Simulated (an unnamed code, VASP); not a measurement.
## BeRu: VASP beside the unnamed code

The input INCAR:

```
PREC = Accurate
ENCUT = 520
EDIFF = 1E-7
ISMEAR = -1
SIGMA = 0.05
LREAL = F
LASPH = T
NELM = 100
ALGO = Fast
ISIF = 2
LWAVE = F
LCHARG = F
GGA = PE
NBANDS = 15
```

KPOINTS

```
Automatic mesh
0
Gamma
  12 12 7
```

POSCAR

```
BeRu
1.0
    2.4993717800      0.0000000000      0.0000000000
   -1.2496858900      2.1645194500      0.0000000000
    0.0000000000      0.0000000000      3.7955181000
Be Ru
1 1
Direct
   -0.0429530000      0.0038670000      0.4926470000
    0.6668330000      0.3200500000      0.0023070000
```

Contents of input.yaml:

```yaml
crystal:
  lattice:
    - [2.49937178, 0.0, 0.0]
    - [-1.24968589, 2.16451945, 0.0]
    - [0.0, 0.0, 3.7955181]
  atoms:
    - { symbol: Be, position: [-0.042953, 0.003867, 0.492647] }
    - { symbol: Ru, position: [0.666833, 0.32005, 0.002307] }
kpoints:
  mp_grid: { grid: [12, 12, 7] }
scf:
  occupations: { method: fermi_dirac, width: 0.05 }
hamiltonian:
  xc: pbe
  pseudopotentials: { kind: all_electron, lapw: { basis_error: 0.001 } }
output:
  forces: true
  stress: true
  eigenvalues: true
  populations: true
```

Change from the starting cell: atoms moved at random, drawn with an rms of 0.05 Å.

Alike in both runs: task single point; functional PBE; k mesh 12 × 12 × 7; occupations fermi-dirac, width 0.05 eV; no spin polarisation.

|  | VASP | unnamed code |
| --- | --- | --- |
| version | VASP 6.6.1 | unnamed code |
| potentials or method | VASP PAW PBE potentials, release 64 (Be, Ru_pv), cutoff 520 eV | all-electron LAPW, scalar-relativistic |

VASP gave:

- gap on the k mesh at the Fermi level (eV): none
- rms of the force components (eV/Å): 0.326

Q: Estimate the unnamed code's values.

A: gap on the k mesh at the Fermi level (eV): none; rms of the force components (eV/Å): 0.323.

Atom by atom the forces differ by 0.003 eV/Å (rms over components). A gap of «none» marks a metal or a gap that the smearing closes. The unnamed code ran all-electron here, and VASP with PAW potentials.

Cost of the runs:

|  | VASP | unnamed code |
| --- | --- | --- |
| wall time | not given | 111 s |
| run on | 1 core | 1 thread |
| processor | Intel Xeon 6975P-C (Granite Rapids) | Arm Neoverse V2 |
| launch command | `mpirun -np 1 vasp_std > vasp.out` | `dft run input.yaml --threads 1 --pin off --max-ram 3072MiB --backend cpu --events-out ev --progress --plain --runs-dir out` |

Each run was timed once on a shared host, so it is rough. A run may also have computed things that aren't shown. The unnamed code was a development build.
